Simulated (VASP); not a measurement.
Write the native input for VASP 6.6.1 that does the following.

| Property | Result |
| --- | --- |
| Task | single point |
| Functional | PBE |
| Potentials or basis | VASP PAW PBE potentials, release 64 (La, Ta_pv, O) |
| Cutoff | 600 eV |
| k mesh | 3 × 3 × 3 |
| Occupations | gaussian, width 0.15 eV |
| Spin | no spin polarisation |
| Dipole correction | no |
| Further INCAR settings | ALGO = Normal; EDIFF = 1e-06; NBANDS = 42 |

The structure of La2TaO5 lies in POSCAR:

```
La2TaO5
1.0
   -3.1755272684      3.1755272684      2.9985104833
    3.1755272684     -3.1755272684      2.9985104833
    3.1755272684      3.1755272684     -2.9985104833
La Ta O
2 1 5
Direct
    0.7500000000      0.2500000000      0.5000000000
    0.2500000000      0.7500000000      0.5000000000
    0.0000000000      0.0000000000      0.0000000000
    0.7863970524      0.7863970524      0.5727941047
    0.2136029476      0.2136029476      0.4272058953
    0.7863970524      0.2136029476      0.0000000000
    0.2136029476      0.7863970524      0.0000000000
    0.5000000000      0.5000000000      0.0000000000
```

The cell was generated, and may not be a known phase.

One way to write it, as run:

INCAR

```
SYSTEM = La2TaO5
ALGO = Normal ; EDIFF = 1E-6
ENCUT = 600 ; GGA = PE
GGA_COMPAT = .False. ; ISIF = 2
ISMEAR = 0 ; LASPH = .True.
LCHARG = .False. ; LMAXMIX = 6
LREAL = .False. ; LWAVE = .False.
NBANDS = 42 ; NELM = 200
PREC = Accurate ; SIGMA = 0.15
```

KPOINTS

```
k-points
0
Gamma
  3 3 3
  0 0 0
```

Potentials or basis: VASP PAW PBE potentials, release 64 (La, Ta_pv, O).

The run is started by

```bash
$ cat potpaw_PBE.64/La/POTCAR potpaw_PBE.64/Ta_pv/POTCAR potpaw_PBE.64/O/POTCAR > POTCAR
$ mpirun -np 1 vasp_std > vasp.out
```

Results of the run:

- Pressure: 0.0 GPa
- Largest force: 0.134 eV/Å
- Band gap on the k mesh: zero (an odd number of electrons rules out a gap without spin polarisation)

Caveat: the k points lie up to 0.48 Å⁻¹ apart, too coarse for converged energies and pressures of a metal; spin-orbit coupling is left out, which moves the levels of the heavy elements; an odd number of electrons without spin polarisation forces a metal; a magnetic or distorted state may lie lower.

It took 85 s on 1 thread of Intel Xeon 8481C, on a shared host, peak memory 0.35 GiB.
